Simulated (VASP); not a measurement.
# C (Fd-3m) in VASP: G0W0 quasiparticle levels with LDA

Aim: the G0W0 quasiparticle levels of C with LDA.

All numbers are computed with VASP 6.6.1; they aren't measurements. Logs are shortened: lines on timing, memory, paths and dates and some standing lists are left out, and cuts for length are marked.

## Step 1: The cell of the first run

It takes space group Fd-3m (No. 227, cubic). Conventional cell: a = 3.567 Å, b = 3.567 Å, c = 3.567 Å, α = 90.00°, β = 90.00°, γ = 90.00°. Within 2.1 Å of C (site symmetry -43m) lie 4 C at 1.54 Å.

## Step 2: G0W0 quasiparticle levels, LDA

POSCAR reads:

```
C
1.0
    0.0000000000      1.7833700000      1.7833700000
    1.7833700000      0.0000000000      1.7833700000
    1.7833700000      1.7833700000      0.0000000000
C
2
Direct
    0.0000000000      0.0000000000      0.0000000000
    0.2500000000      0.2500000000      0.2500000000
```

INCAR.step1 reads:

```
SYSTEM = C
PREC     = Accurate       ! precision mode
ENCUT    = 500            ! plane-wave cutoff, eV
EDIFF    = 1E-8           ! SCF threshold, eV
ISMEAR   = 0              ! smearing method
SIGMA    = 0.01           ! smearing width, eV
LREAL    = .FALSE.        ! projectors in reciprocal space
LASPH    = .TRUE.         ! aspherical terms in the spheres
NELM     = 60             ! most SCF steps
ALGO     = Normal         ! electronic algorithm
LWAVE    = .TRUE.         ! write WAVECAR
LCHARG   = .FALSE.        ! write CHGCAR
```

INCAR.step2 reads:

```
SYSTEM = C
PREC     = Accurate       ! precision mode
ENCUT    = 500            ! plane-wave cutoff, eV
EDIFF    = 1E-8           ! SCF threshold, eV
ISMEAR   = 0              ! smearing method
SIGMA    = 0.01           ! smearing width, eV
LREAL    = .FALSE.        ! projectors in reciprocal space
LASPH    = .TRUE.         ! aspherical terms in the spheres
NELM     = 1              ! most SCF steps
ALGO     = Exact          ! electronic algorithm
LWAVE    = .TRUE.         ! write WAVECAR
LCHARG   = .FALSE.        ! write CHGCAR
NBANDS   = 44             ! bands
LOPTICS  = .TRUE.         ! frequency-dependent dielectric function
ISTART   = 1
```

INCAR.step3 reads:

```
SYSTEM = C
PREC     = Accurate       ! precision mode
ENCUT    = 500            ! plane-wave cutoff, eV
EDIFF    = 1E-8           ! SCF threshold, eV
ISMEAR   = 0              ! smearing method
SIGMA    = 0.01           ! smearing width, eV
LREAL    = .FALSE.        ! projectors in reciprocal space
LASPH    = .TRUE.         ! aspherical terms in the spheres
ALGO     = EVGW0          ! electronic algorithm
LWAVE    = .FALSE.        ! write WAVECAR
LCHARG   = .FALSE.        ! write CHGCAR
NELMGW   = 1            
NBANDS   = 44             ! bands
ENCUTGW  = 150.0          ! cutoff of the response function
NOMEGA   = 48             ! frequency points
PRECFOCK = Fast         
ISTART   = 1            
NBANDSGW = 12
```

KPOINTS reads:

```
Automatic mesh
0
G
  6 6 6
  0 0 0
```

Potentials or basis: VASP PAW LDA potentials, release 64 (C_GW).

The run is started by

```bash
> cat potpaw_LDA.64/C_GW/POTCAR > POTCAR
> cp INCAR.step1 INCAR
> mpirun -np 1 vasp_std > vasp.out
> cp INCAR.step2 INCAR
> mpirun -np 1 vasp_std > vasp.out
> cp INCAR.step3 INCAR
> mpirun -np 1 vasp_std > vasp.out
```

OUTCAR:

```text
SYSTEM = C
   PREC = Accurate
   ENCUT = 500
   EDIFF = 1E-8
   ISMEAR = 0
   LREAL = .FALSE.
   LASPH = .TRUE.
   NELMGW = 1
   ENCUTGW = 150.0
   PRECFOCK = Fast
   ISTART = 1

 ion  position               nearest neighbor table
   1  0.000  0.000  0.000-   2 1.54   2 1.54   2 1.54   2 1.54
   2  0.250  0.250  0.250-   1 1.54   1 1.54   1 1.54   1 1.54

  LATTYP: Found a face centered cubic cell.
 ALAT       =     3.5667400000

  Lattice vectors:

 A1 = (   0.0000000000,   1.7833700000,   1.7833700000)
 A2 = (   1.7833700000,   0.0000000000,   1.7833700000)
 A3 = (   1.7833700000,   1.7833700000,   0.0000000000)

Analysis of symmetry for initial positions (statically):
=====================================================================
 Subroutine PRICEL returns:
 Original cell was already a primitive cell.

 Routine SETGRP: Setting up the symmetry group for a
 face centered cubic supercell.

 Subroutine GETGRP returns: Found 48 space group operations
 (whereof 24 operations were pure point group operations)
 out of a pool of 48 trial point group operations.

The static configuration has the point symmetry T_d .
 The point group associated with its full space group is O_h .

Analysis of symmetry for dynamics (positions and initial velocities):
=====================================================================
 Subroutine PRICEL returns:
 Original cell was already a primitive cell.

 Routine SETGRP: Setting up the symmetry group for a
 face centered cubic supercell.

 Subroutine GETGRP returns: Found 48 space group operations
 (whereof 24 operations were pure point group operations)
 out of a pool of 48 trial point group operations.

The dynamic configuration has the point symmetry T_d .
 The point group associated with its full space group is O_h .

 Subroutine INISYM returns: Found 48 space group operations
 (whereof 24 operations are pure point group operations),
 and found     1 'primitive' translations

----------------------------------------------------------------------------------------

                                     Primitive cell

  volume of cell :      11.3437

  direct lattice vectors                    reciprocal lattice vectors
     0.000000000  1.783370000  1.783370000    -0.280368067  0.280368067  0.280368067
     1.783370000  0.000000000  1.783370000     0.280368067 -0.280368067  0.280368067
     1.783370000  1.783370000  0.000000000     0.280368067  0.280368067 -0.280368067

  length of vectors
     2.522066041  2.522066041  2.522066041     0.485611737  0.485611737  0.485611737

  position of ions in fractional coordinates (direct lattice)
     0.000000000  0.000000000  0.000000000
     0.250000000  0.250000000  0.250000000

  ion indices of the primitive-cell ions
   primitive index   ion index
                 1           1
                 2           2

----------------------------------------------------------------------------------------

 KPOINTS: Automatic mesh

Automatic generation of k-mesh.
 Grid dimensions read from file:
 generate k-points for:    6    6    6

 Generating k-lattice:

  Cartesian coordinates                     Fractional coordinates (reciprocal lattice)
    -0.046728011  0.046728011  0.046728011     0.166666667  0.000000000  0.000000000
     0.046728011 -0.046728011  0.046728011     0.000000000  0.166666667  0.000000000
     0.046728011  0.046728011 -0.046728011     0.000000000  0.000000000  0.166666667

  Length of vectors
     0.080935290  0.080935290  0.080935290

  Shift w.r.t. Gamma in fractional coordinates (k-lattice)
     0.000000000  0.000000000  0.000000000

 Subroutine IBZKPT returns following result:
 ===========================================

 Found     16 irreducible k-points:

 Following reciprocal coordinates:
            Coordinates               Weight
  0.000000  0.000000  0.000000      1.000000
  0.166667  0.000000  0.000000      8.000000
  0.333333  0.000000  0.000000      8.000000
  0.500000  0.000000  0.000000      4.000000
  0.166667  0.166667  0.000000      6.000000
  0.333333  0.166667  0.000000     24.000000
[... 8 lines left out ...]
 -0.333333  0.333333  0.166667     24.000000
 -0.333333  0.500000  0.166667     12.000000
   k-points           NKPTS =     16   k-points in BZ     NKDIM =    216   number of bands    NBANDS=     44
   number of dos      NEDOS =    301   number of ions     NIONS =      2
   total plane-waves  NPLWV =   5832
   dimension x,y,z NGX =    18 NGY =   18 NGZ =   18
   dimension x,y,z NGXF=    36 NGYF=   36 NGZF=   36
   ions per type =               2
   NGX,Y,Z   is equivalent  to a cutoff of  11.86, 11.86, 11.86 a.u.
   NGXF,Y,Z  is equivalent  to a cutoff of  23.73, 23.73, 23.73 a.u.
 SYSTEM =  C
   PREC   = accura    normal or accurate (medium, high low for compatibility)
   ISTART =      1    job   : 0-new  1-cont  2-samecut
   ICHARG =      0    charge: 1-file 2-atom 10-const
   ISPIN  =      1    spin polarized calculation?
   LNONCOLLINEAR =      F non collinear calculations
   LSORBIT =      F    spin-orbit coupling
   LASPH  =      T    aspherical Exc in radial PAW
   ENCUT  =  500.0 eV  36.75 Ry    6.06 a.u.   4.60  4.60  4.60*2*pi/ulx,y,z
   NELM   =     60;   NELMIN=  2; NELMDL=  0     # of ELM steps
   EDIFF  = 0.1E-07   stopping-criterion for ELM
   LREAL  =      F    real-space projection
   EDIFFG = 0.1E-06   stopping-criterion for IOM
   NSW    =      0    number of steps for IOM
   IBRION =     -1    ionic relax: 0-MD 1-quasi-New 2-CG
   NFREE  =      0    steps in history (QN), initial steepest desc. (CG)
   ISIF   =      0    stress and relaxation
   ISYM   =      3    0-nonsym 1-usesym 2-fastsym
   POTIM  = 0.5000    time-step for ionic-motion
   TEBEG  =    0.0;   TEEND  =   0.0 temperature during run
   PSTRESS=    0.0 pullay stress
   NELECT =       8.0000    total number of electrons
   NUPDOWN=      -1.0000    fix difference up-down
   EMIN   =  10.00;   EMAX   =-10.00  energy-range for DOS
   EFERMI =   0.00;   METHOD = LEGACY
   ISMEAR =     0;   SIGMA  =   0.01  broadening in eV -4-tet -1-fermi 0-gaus
   EFERMI_NEDOS =   21; number of points for ismear=-14 and -15
   IALGO  =     38    algorithm
   IMIX   =      4    mixing-type and parameters
     AMIX     =   0.40;   BMIX     =  1.00
     AMIX_MAG =   1.60;   BMIX_MAG =  1.00
  volume/ion in A,a.u.               =       5.67        38.28
  Fermi-wavevector in a.u.,A,eV,Ry     =   1.457203  2.753714 28.891161  2.123440
  Thomas-Fermi vector in A             =   2.574032
   LORBIT       =      0    0 simple, 1 ext, 2 COOP (PROOUT), +10 PAW based schemes
   GGA     = CA    functional components
   LHFCALC =     T    Hartree Fock is set to
   PRECFOCK=fast      Normal, Fast or Accurate (Low or Medium for compatibility)
   ENCUT4O =  -1.0   cutoff for four orbital integrals eV
   NKREDX  =     1    reduce k-point grid by
   NKREDY  =     1    reduce k-point grid by
   NKREDZ  =     1    reduce k-point grid by
   AEXX    =    1.0000 exact exchange contribution
   HFSCREEN=    0.0000 screening length (either q_TF or 0.3 A-1)
   HFSCREENC=   0.0000 screening length for correlation (either q_TF or 0.3 A-1)
   ENCUTFOCK=  -1.0 apply spherical cutoff to Coloumb kernel
   IVDW    =     0    specifies the selected vdW correction
   LEPSILON=     F    determine dielectric tensor
   LRPA    =     F    only Hartree local field effects (RPA)
   LRPAFORCE           =     F    calculate RPA forces
   ENCUTGW             = 150.0    cutoff for response function in eV
   ENCUTGWSOFT         = 120.0    soft cutoff for Coulomb kernel in GW response function in eV
   ENCUTLF             =  -1.0    cutoff for local field effects
   NELMGW              =     1    number of iterations in solving QP/BSE equation
   NELMHF              =     1    number of iterations in the inner HF iteration
   NKREDLFX            =     1    NKREDLFY  =   1   NKREDLFZ  =   1
 non-spin polarized calculation
 Gauss-broadening in eV      SIGMA  =   0.01
  energy-cutoff  :      500.00
  volume of cell :       11.34
 maximum number of plane-waves:       302
  NGX = 12; NGY = 12; NGZ = 12
   NGX =  9   NGY =  9   NGZ =  9
 maximum number of plane-waves:        59

 QP shifts <psi_nk| G(iteration)W_0 |psi_nk>: iteration 1
 for sc-GW calculations column KS-energies equals QP-energies in previous step
 and V_xc(KS)=  KS-energies - (<T + V_ion + V_H > + <T+V_H+V_ion>^1  + <V_x>^1)

 k-point   1 :       0.0000    0.0000    0.0000
  band No.  KS-energies  QP-energies   sigma(KS)   V_xc(KS)     V^pw_x(r,r')   Z            occupation Imag(sigma)

      1     -11.5530     -13.0785     -16.7955     -14.7755     -25.3241       0.7552       2.0000       1.4689
      2       9.7617       9.4774     -17.3313     -16.9866     -19.1491       0.8249       2.0000       0.0733
      3       9.7617       9.4774     -17.3313     -16.9866     -19.1491       0.8249       2.0000       0.0733
      4       9.7617       9.4774     -17.3313     -16.9866     -19.1491       0.8249       2.0000       0.0733
      5      15.3068      16.7350     -14.0454     -15.7832      -9.3198       0.8218       0.0000      -0.1091
      6      15.3068      16.7350     -14.0454     -15.7832      -9.3198       0.8218       0.0000      -0.1091
      7      15.3068      16.7350     -14.0454     -15.7832      -9.3198       0.8218       0.0000      -0.1091
      8      23.3178      24.4040     -14.8490     -16.2583      -7.6743       0.7708       0.0000      -0.2696
      9      28.7680      29.6140     -11.3879     -12.4373      -4.3906       0.8062       0.0000      -0.4074
     10      36.3908      37.6596     -12.4188     -13.9476      -5.8796       0.8299       0.0000      -0.6036
     11      36.3908      37.6596     -12.4188     -13.9476      -5.8796       0.8299       0.0000      -0.6036
     12      37.0544      38.1444     -10.6779     -11.9867      -3.2771       0.8328       0.0000      -1.0810

 k-point   2 :       0.1667    0.0000    0.0000
  band No.  KS-energies  QP-energies   sigma(KS)   V_xc(KS)     V^pw_x(r,r')   Z            occupation Imag(sigma)
[... 225 lines left out ...]
      1      -2.2794      -3.5180     -17.4017     -15.7700     -23.2648       0.7592       2.0000       0.4078
      2      -2.2794      -3.5180     -17.4017     -15.7700     -23.2648       0.7592       2.0000       0.4078
      3       1.9320       1.1103     -16.3648     -15.3274     -20.2322       0.7920       2.0000       0.1775
      4       1.9320       1.1103     -16.3648     -15.3274     -20.2322       0.7920       2.0000       0.1775
      5      17.9000      19.0960     -13.0457     -14.5016      -7.6167       0.8215       0.0000      -0.1390
      6      17.9000      19.0960     -13.0457     -14.5016      -7.6167       0.8215       0.0000      -0.1390
      7      24.1764      25.9028     -14.3235     -16.5560      -6.9683       0.7733       0.0000      -0.2982
      8      24.1764      25.9028     -14.3235     -16.5560      -6.9683       0.7733       0.0000      -0.2982
      9      31.1738      32.8739     -13.5930     -15.7705      -5.4986       0.7808       0.0000      -0.6177
     10      31.1738      32.8739     -13.5930     -15.7705      -5.4986       0.7808       0.0000      -0.6177
     11      40.2314      41.6033     -12.0670     -13.7654      -4.2285       0.8077       0.0000      -1.0616
     12      40.2314      41.6033     -12.0670     -13.7654      -4.2285       0.8077       0.0000      -1.0616
```

It took 33 s on 1 thread of Intel Xeon 6975P-C, shared host; peak memory 0.19 GiB.

Results:

| Item | Value |
| --- | --- |
| Band gap on the k mesh, mean-field level | 4.12 eV, indirect (least direct gap 5.55 eV) |
| Quasiparticle gap | 5.39 eV |
| Least direct quasiparticle gap | 7.26 eV |

Caveat: the k points lie up to 0.51 Å⁻¹ apart; bands, screening cutoff and mesh are small and nothing is extrapolated, so the quasiparticle values aren't converged. A k mesh can miss the band edges.
